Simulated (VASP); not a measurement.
Set up this calculation in VASP 6.6.1, as the native input.

* Task: single point
* Functional: LDA
* Potentials or basis: VASP PAW LDA potentials, release 64 (Os)
* Cutoff: 600 eV
* k mesh: 5 × 5 × 5
* Occupations: fermi-dirac, width 0.1 eV
* Spin: no spin polarisation
* Dipole correction: no
* Further INCAR settings: ALGO = Normal; EDIFF = 1e-06; NBANDS = 42

The structure of Os lies in POSCAR:

```
Os
1.0
    4.8410418714      0.0000000000      0.0000000000
    0.0000000000      4.8410418714      0.0000000000
    0.0000000000      0.0000000000      4.8410418714
Os
8
Direct
    1.0000000000      0.0000000000      1.0000000000
    0.5000000000      0.5000000000      0.5000000000
    0.2500000000      1.0000000000      0.5000000000
    0.7500000000      0.0000000000      0.5000000000
    0.5000000000      0.2500000000      1.0000000000
    0.5000000000      0.7500000000      0.0000000000
    0.0000000000      0.5000000000      0.2500000000
    1.0000000000      0.5000000000      0.7500000000
```

The input as run:

INCAR

```
ALGO = Normal
EDIFF = 1E-6
ENCUT = 600
GGA = CA
GGA_COMPAT = F
ISIF = 2
ISMEAR = -1
LASPH = T
LCHARG = F
LREAL = F
LWAVE = F
NBANDS = 42
NELM = 120
PREC = Accurate
SIGMA = 0.1
```

KPOINTS

```
k-points
0
Gamma
  5 5 5
```

Potentials or basis: VASP PAW LDA potentials, release 64 (Os).

Command:

```console
$ cat potpaw_LDA.64/Os/POTCAR > POTCAR
$ mpirun -np 1 vasp_std > vasp.out
```

Results of the run:

The pressure is 1.0 GPa. The band gap on the k mesh is zero (bands 32 and 33 overlap by 0.59 eV).

Caveat: spin-orbit coupling is left out, which moves the levels of the heavy elements.

It took 64 s on 1 thread of Intel(R) Xeon(R) Processor (Emerald Rapids), with other jobs on the host, peak memory 0.21 GiB.
